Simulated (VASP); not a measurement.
# MoSeS (v_n3.pb) in VASP: single point with PBEsol+D3(BJ)

Aim: the single point of MoSeS (v_n3.pb) with PBEsol+D3(BJ).

Everything below comes from runs of VASP 6.6.1. Logs are shortened: lines on timing, memory, paths and dates and some standing lists are left out, and cuts for length are marked.

## Step 1: The cell of the first run

The cell holds a slab with vacuum, 3 atoms: a = 3.176 Å, b = 3.176 Å, c = 25.129 Å, α = 90.00°, β = 90.00°, γ = 120.00°.

## Step 2: Single point, PBEsol+D3(BJ)

File INCAR:

```
  PREC = Accurate
  ENCUT = 400
  EDIFF = 1E-6
  ISMEAR = 0
  SIGMA = 0.04
  LREAL = F
  LASPH = T
  NELM = 120
  ALGO = Normal
  ISIF = 2
  LWAVE = F
  LCHARG = F
  LDIPOL = T
  IDIPOL = 3
  DIPOL = 0.5 0.5 0.644
  GGA = PS
  IVDW = 12
  NBANDS = 20
  GGA_COMPAT = F
  NELMDL = -8
```

File KPOINTS:

```
regular mesh
0
Gamma
  12 12 1
```

File POSCAR:

```
MoSeS
1.0
    3.1756097454      0.0000000000      0.0000000000
   -1.5878048727      2.7501587121      0.0000000000
    0.0000000000      0.0000000000     25.1291205248
S Mo Se
1 1 1
Direct
    0.3333333333      0.6666666667      0.5795140982
    1.0000000000      0.0000000000      0.6418978674
    0.3333333333      0.6666666667      0.7096681075
```

Potentials or basis: VASP PAW PBE potentials, release 64 (S, Mo_sv, Se).

On the command line:

```
$ cat potpaw_PBE.64/S/POTCAR potpaw_PBE.64/Mo_sv/POTCAR potpaw_PBE.64/Se/POTCAR > POTCAR
$ mpirun -np 1 vasp_std > vasp.out
```

OUTCAR:

```text
PREC = Accurate
   ENCUT = 400
   EDIFF = 1E-6
   ISMEAR = 0
   LREAL = F
   LASPH = T
   NELM = 120
   ISIF = 2
   GGA = PS
   IVDW = 12
   NELMDL = -8
 IVDW          = 12

 ion  position               nearest neighbor table
   1  0.333  0.667  0.580-   2 2.41   2 2.41   2 2.41
   2  0.000  0.000  0.642-   1 2.41   1 2.41   1 2.41   3 2.50   3 2.50   3 2.50
   3  0.333  0.667  0.710-   2 2.50   2 2.50   2 2.50

  LATTYP: Found a hexagonal cell.
 ALAT       =     3.1756097454
 C/A-ratio  =     7.9131639400

  Lattice vectors:

 A1 = (   3.1756097454,   0.0000000000,   0.0000000000)
 A2 = (  -1.5878048727,   2.7501587121,   0.0000000000)
 A3 = (   0.0000000000,   0.0000000000,  25.1291205248)

Analysis of symmetry for initial positions (statically):
=====================================================================
 Subroutine PRICEL returns:
 Original cell was already a primitive cell.

 Routine SETGRP: Setting up the symmetry group for a
 hexagonal supercell.

 Subroutine GETGRP returns: Found  6 space group operations
 (whereof  6 operations were pure point group operations)
 out of a pool of 24 trial point group operations.

The static configuration has the point symmetry C_3v.

Analysis of symmetry for dynamics (positions and initial velocities):
=====================================================================
 Subroutine PRICEL returns:
 Original cell was already a primitive cell.

 Routine SETGRP: Setting up the symmetry group for a
 hexagonal supercell.

 Subroutine GETGRP returns: Found  6 space group operations
 (whereof  6 operations were pure point group operations)
 out of a pool of 24 trial point group operations.

The dynamic configuration has the point symmetry C_3v.

 Subroutine INISYM returns: Found  6 space group operations
 (whereof  6 operations are pure point group operations),
 and found     1 'primitive' translations

----------------------------------------------------------------------------------------

                                     Primitive cell

  volume of cell :     219.4634

  direct lattice vectors                    reciprocal lattice vectors
     3.175609745  0.000000000  0.000000000     0.314900155  0.181807689  0.000000000
    -1.587804873  2.750158712  0.000000000     0.000000000  0.363615378  0.000000000
     0.000000000  0.000000000 25.129120525     0.000000000  0.000000000  0.039794469

  length of vectors
     3.175609745  3.175609745 25.129120525     0.363615378  0.363615378  0.039794469

  position of ions in fractional coordinates (direct lattice)
     0.333333333  0.666666667  0.579514098
     0.000000000  0.000000000  0.641897867
     0.333333333  0.666666667  0.709668108

  ion indices of the primitive-cell ions
   primitive index   ion index
                 1           1
                 2           2
                 3           3

----------------------------------------------------------------------------------------

 KPOINTS: regular mesh

Automatic generation of k-mesh.
 Grid dimensions read from file:
 generate k-points for:   12   12    1

 Generating k-lattice:

  Cartesian coordinates                     Fractional coordinates (reciprocal lattice)
     0.026241680  0.015150641  0.000000000     0.083333333 -0.000000000  0.000000000
     0.000000000  0.030301282  0.000000000     0.000000000  0.083333333  0.000000000
     0.000000000  0.000000000  0.039794469     0.000000000  0.000000000  1.000000000

  Length of vectors
     0.030301282  0.030301282  0.039794469

  Shift w.r.t. Gamma in fractional coordinates (k-lattice)
     0.000000000  0.000000000  0.000000000

 Subroutine IBZKPT returns following result:
 ===========================================

 Found     19 irreducible k-points:

 Following reciprocal coordinates:
            Coordinates               Weight
  0.000000  0.000000  0.000000      1.000000
  0.083333  0.000000  0.000000      6.000000
  0.166667  0.000000  0.000000      6.000000
  0.250000  0.000000  0.000000      6.000000
  0.333333 -0.000000  0.000000      6.000000
  0.416667  0.000000  0.000000      6.000000
[... 11 lines left out ...]
  0.333333  0.250000  0.000000     12.000000
  0.333333  0.333333  0.000000      2.000000
   k-points           NKPTS =     19   k-points in BZ     NKDIM =     19   number of bands    NBANDS=     20
   number of dos      NEDOS =    301   number of ions     NIONS =      3
   total plane-waves  NPLWV =  96768
   dimension x,y,z NGX =    24 NGY =   24 NGZ =  168
   dimension x,y,z NGXF=    48 NGYF=   48 NGZF=  336
   ions per type =               1   1   1
   NGX,Y,Z   is equivalent  to a cutoff of  12.56, 12.56, 11.11 a.u.
   NGXF,Y,Z  is equivalent  to a cutoff of  25.13, 25.13, 22.23 a.u.
 SYSTEM =  unknown system
   PREC   = accura    normal or accurate (medium, high low for compatibility)
   ISTART =      0    job   : 0-new  1-cont  2-samecut
   ICHARG =      2    charge: 1-file 2-atom 10-const
   ISPIN  =      1    spin polarized calculation?
   LNONCOLLINEAR =      F non collinear calculations
   LSORBIT =      F    spin-orbit coupling
   LASPH  =      T    aspherical Exc in radial PAW
   ENCUT  =  400.0 eV  29.40 Ry    5.42 a.u.   5.18  5.18 40.98*2*pi/ulx,y,z
   NELM   =    120;   NELMIN=  2; NELMDL= -8     # of ELM steps
   EDIFF  = 0.1E-05   stopping-criterion for ELM
   LREAL  =      F    real-space projection
   EDIFFG = 0.1E-04   stopping-criterion for IOM
   NSW    =      0    number of steps for IOM
   IBRION =     -1    ionic relax: 0-MD 1-quasi-New 2-CG
   NFREE  =      0    steps in history (QN), initial steepest desc. (CG)
   ISIF   =      2    stress and relaxation
   ISYM   =      2    0-nonsym 1-usesym 2-fastsym
   POTIM  = 0.5000    time-step for ionic-motion
   TEBEG  =    0.0;   TEEND  =   0.0 temperature during run
   PSTRESS=    0.0 pullay stress
   NELECT =      26.0000    total number of electrons
   NUPDOWN=      -1.0000    fix difference up-down
   EMIN   =  10.00;   EMAX   =-10.00  energy-range for DOS
   EFERMI =   0.00;   METHOD = LEGACY
   ISMEAR =     0;   SIGMA  =   0.04  broadening in eV -4-tet -1-fermi 0-gaus
   EFERMI_NEDOS =   21; number of points for ismear=-14 and -15
   IALGO  =     38    algorithm
   IMIX   =      4    mixing-type and parameters
     AMIX     =   0.40;   BMIX     =  1.00
     AMIX_MAG =   1.60;   BMIX_MAG =  1.00
  volume/ion in A,a.u.               =      73.15       493.67
  Fermi-wavevector in a.u.,A,eV,Ry     =   0.804042  1.519418  8.795935  0.646483
  Thomas-Fermi vector in A             =   1.912023
   LORBIT       =      0    0 simple, 1 ext, 2 COOP (PROOUT), +10 PAW based schemes
   GGA     = PS    functional components
   LHFCALC =     F    Hartree Fock is set to
   AEXX    =    0.0000 exact exchange contribution
   IVDW    =    12    specifies the selected vdW correction
   LEPSILON=     F    determine dielectric tensor
   LRPA    =     F    only Hartree local field effects (RPA)
 non-spin polarized calculation
 Gauss-broadening in eV      SIGMA  =   0.04
  energy-cutoff  :      400.00
  volume of cell :      219.46
 maximum number of plane-waves:      4018
 NGX is ok and might be reduce to    24
   NGX = 11   NGY = 11   NGZ = 81

 dipolmoment           0.000000      0.000000      0.000018 electrons x Angstroem

 number of electron      26.0000000 magnetization

 dipolmoment           0.000000      0.000000     -0.032940 electrons x Angstroem

 Free energy of the ion-electron system (eV)
  ---------------------------------------------------
  ext. energy  EPLUGINS =         0.00000000
  ---------------------------------------------------
  free energy    TOTEN  =       -22.46351011 eV

  energy without entropy =      -22.46351011  energy(sigma->0) =      -22.46351011

 E-fermi :  -2.1600     XC(G=0):  -3.1931

 val. band max:       -2.5011372715   @ k =   0.3333   0.3333   0.0000
 cond. band min:      -0.8330960497   @ k =   0.1667   0.1667   0.0000
 fundamental gap:      1.6680412218
 Fermi energy:        -2.1599860443

 k-point     1 :       0.0000    0.0000    0.0000
  band No.  band energies     occupation
      1     -63.1739      2.00000
      2     -37.4065      2.00000
      3     -37.1279      2.00000
      4     -37.1279      2.00000
      5     -16.9606      2.00000
      6     -15.6025      2.00000
[... 12 lines left out ...]
     19       3.0817      0.00000
     20       3.1147      0.00000

 k-point     2 :       0.0833    0.0000    0.0000
  band No.  band energies     occupation
      1     -63.1713      2.00000
      2     -37.4013      2.00000
      3     -37.1541      2.00000
      4     -37.1338      2.00000
      5     -16.8535      2.00000
      6     -15.5464      2.00000
[... 12 lines left out ...]
     19       3.2375      0.00000
     20       3.2738      0.00000

 k-point     3 :       0.1667    0.0000    0.0000
  band No.  band energies     occupation
      1     -63.1641      2.00000
      2     -37.3867      2.00000
      3     -37.2254      2.00000
      4     -37.1500      2.00000
      5     -16.5464      2.00000
      6     -15.3862      2.00000
[... 12 lines left out ...]
     19       3.6439      0.00000
     20       3.6930      0.00000

 k-point     4 :       0.2500    0.0000    0.0000
  band No.  band energies     occupation
      1     -63.1544      2.00000
      2     -37.3669      2.00000
      3     -37.3217      2.00000
      4     -37.1723      2.00000
      5     -16.0848      2.00000
      6     -15.1474      2.00000
[... 314 lines left out ...]
 k-point    18 :       0.3333    0.2500    0.0000
  band No.  band energies     occupation
      1     -63.1312      2.00000
      2     -37.4439      2.00000
      3     -37.3275      2.00000
      4     -37.3196      2.00000
      5     -14.7272      2.00000
      6     -14.3901      2.00000
[... 12 lines left out ...]
     19       5.4387      0.00000
     20       6.5267      0.00000

 k-point    19 :       0.3333    0.3333    0.0000
  band No.  band energies     occupation
      1     -63.1298      2.00000
      2     -37.4144      2.00000
      3     -37.3728      2.00000
      4     -37.3169      2.00000
      5     -14.6434      2.00000
      6     -14.3286      2.00000
[... 12 lines left out ...]
     19       4.6101      0.00000
     20       6.8933      0.00000

------------------------ aborting loop because EDIFF is reached ----------------------------------------

 vacuum level on the upper side and lower side of the slab       (xc-potential included)        -0.343         0.324

 Edisp (eV)   -0.80922

 E8    (eV) :    -0.5419

  FORCE on cell =-STRESS in cart. coord.  units (eV):
  Direction    XX          YY          ZZ          XY          YZ          ZX
  --------------------------------------------------------------------------------------
  -------------------------------------------------------------------------------------
  Total      -0.39010    -0.39010    -1.03572     0.00000    -0.00000    -0.00000
  in kB      -2.84789    -2.84789    -7.56120     0.00000    -0.00000    -0.00000
  external pressure =       -4.42 kB  Pullay stress =        0.00 kB

 VOLUME and BASIS-vectors are now :
 -----------------------------------------------------------------------------
  energy-cutoff  :      400.00
  volume of cell :      219.46
      direct lattice vectors                 reciprocal lattice vectors
     3.175609745  0.000000000  0.000000000     0.314900155  0.181807689  0.000000000
    -1.587804873  2.750158712  0.000000000     0.000000000  0.363615378  0.000000000
     0.000000000  0.000000000 25.129120525     0.000000000  0.000000000  0.039794469

 POSITION                                       TOTAL-FORCE (eV/Angst)
 -----------------------------------------------------------------------------------
     -0.00000      1.83344     14.56268         0.000000      0.000000      0.596577
      0.00000      0.00000     16.13033        -0.000000      0.000000     -0.606825
     -0.00000      1.83344     17.83334         0.000000      0.000000      0.010248
 -----------------------------------------------------------------------------------
    total drift:                                0.000000     -0.000000     -0.000060

  FREE ENERGIE OF THE ION-ELECTRON SYSTEM (eV)
  ---------------------------------------------------
  free  energy   TOTEN  =       -23.2727297898 eV

  energy  without entropy=      -23.2727297898  energy(sigma->0) =      -23.27272979

 vacuum level on the upper side and lower side of the slab         2.743         3.426
```

Wall time 69 s (1 thread of Intel Xeon Platinum 8488C (Sapphire Rapids), shared host); peak memory 0.31 GiB.

Results:

```
Free energy                : -23.2727 eV
Largest force              : 0.607 eV/Å
Band gap on the k mesh     : 1.67 eV, indirect (least direct gap 1.82 eV)
Dispersion energy per atom : -0.270 eV
```

Forces in eV/Å, atoms in the order of the input:
```
S    0.000  0.000  0.597
Mo   0.000  0.000 -0.607
Se   0.000  0.000  0.010
```

Caveat: the PAW data sets were made with another functional, which shifts forces and pressure a little.
